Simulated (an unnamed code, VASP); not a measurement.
**One calculation of OsI3, two programs**

INCAR

```
ALGO = Normal
EDIFF = 1E-7
ENCUT = 520
GGA = PE
ISIF = 2
ISMEAR = 0
ISPIN = 2
LASPH = True
LCHARG = True
LDAU = True
LDAUJ = 0 0
LDAUL = 2 -1
LDAUPRINT = 1
LDAUTYPE = 2
LDAUU = 2 0
LELF = True
LMAXMIX = 4
LORBIT = 11
LREAL = False
LVHAR = True
LWAVE = False
MAGMOM = 2 0.13 0.13 0.13
NBANDS = 26
NELM = 150
PREC = Accurate
SIGMA = 0.05
```

File KPOINTS:

```
k-points
0
Gamma
  6 6 6
```

POSCAR

```
OsI3
1.0
    5.5737021056      0.0000000000      0.0000000000
    0.0000000000      5.5737021056      0.0000000000
    0.0000000000      0.0000000000      5.5737021056
Os I
1 3
Direct
    0.0000000000      0.0000000000      0.0000000000
    0.5000000000      0.0000000000      0.0000000000
    0.0000000000      0.0000000000      0.5000000000
    0.0000000000      0.5000000000      0.0000000000
```

Input for the unnamed code:

```yaml
crystal:
  lattice:
    - [5.5737021056, 0.0, 0.0]
    - [0.0, 5.5737021056, 0.0]
    - [0.0, 0.0, 5.5737021056]
  atoms:
    - { symbol: Os, position: [0.0, 0.0, 0.0], spin: 1.94 }
    - { symbol: I, position: [0.5, 0.0, 0.0] }
    - { symbol: I, position: [0.0, 0.0, 0.5] }
    - { symbol: I, position: [0.0, 0.5, 0.0] }
basis:
  ecutwfc: 420
  ecutrho_ratio: 4
kpoints:
  mp_grid: { grid: [6, 6, 6] }
hamiltonian:
  xc: pbe
  hubbard:
    sites:
      - { species: Os, l: d, u_eff: 2.0, starting_ns: start.occupation_matrices }
    ns_hold: { iters: 6 }
scf:
  occupations: { method: gaussian, width: 0.05 }
  lower_state_search: "off"
output:
  forces: true
  stress: true
  eigenvalues: true
  populations: true
  hubbard: { sites: [{ species: Os, l: d }] }
magnetization:
  spin_polarized: true
```

Alike in both runs: task single point; functional PBE; k mesh 6 × 6 × 6; occupations gaussian, width 0.05 eV; collinear spin; Hubbard terms Os d U = 2.0 eV.

```csv
,VASP,unnamed code
version,VASP 6.6.1,unnamed code
potentials or method,"VASP PAW PBE potentials, release 64 (Os, I)","scalar-relativistic, plane waves, PAW"
plane-wave cutoff (eV),520,420
valence electrons in the cell,29,67
```

|  | VASP | unnamed code | unnamed code less VASP |
| --- | --- | --- | --- |
| gap on the k mesh at the Fermi level (eV) | none | none | - |
| pressure (GPa) | 0.0 | -0.7 | -0.67 |
| net moment per atom (μB) | 0.77 | 0.67 | -0.107 |
| size of the moment on the site where the two differ most (μB) | 2.58 | 1.82 | -0.767 |

The net moments are unlike, so the other rows may belong to different states. Site moments also hang on the region over which each program counts them. The programs project onto different local orbitals, so the same U acts differently, and such runs can settle in different states. A gap of «none» marks a metal or a gap that the smearing closes. VASP's potentials hold 29 valence electrons a cell and the unnamed code's 67, so a difference there can come from the potentials and not from the codes. The unnamed code's warnings: filled band counts differ across k points.

Spin-orbit coupling is off throughout.

Time and hardware:

- unnamed code: 16 s of wall time on 2 threads of an Arm Neoverse V2, started by `dft run input.yaml --threads 2 --pin off --max-ram 2662MiB --backend cpu --events-out ev --progress --plain --runs-dir out`.

Each run was timed once on a host shared with other jobs, which can slow it. A run may also have computed things that aren't shown. The unnamed code was a development build.
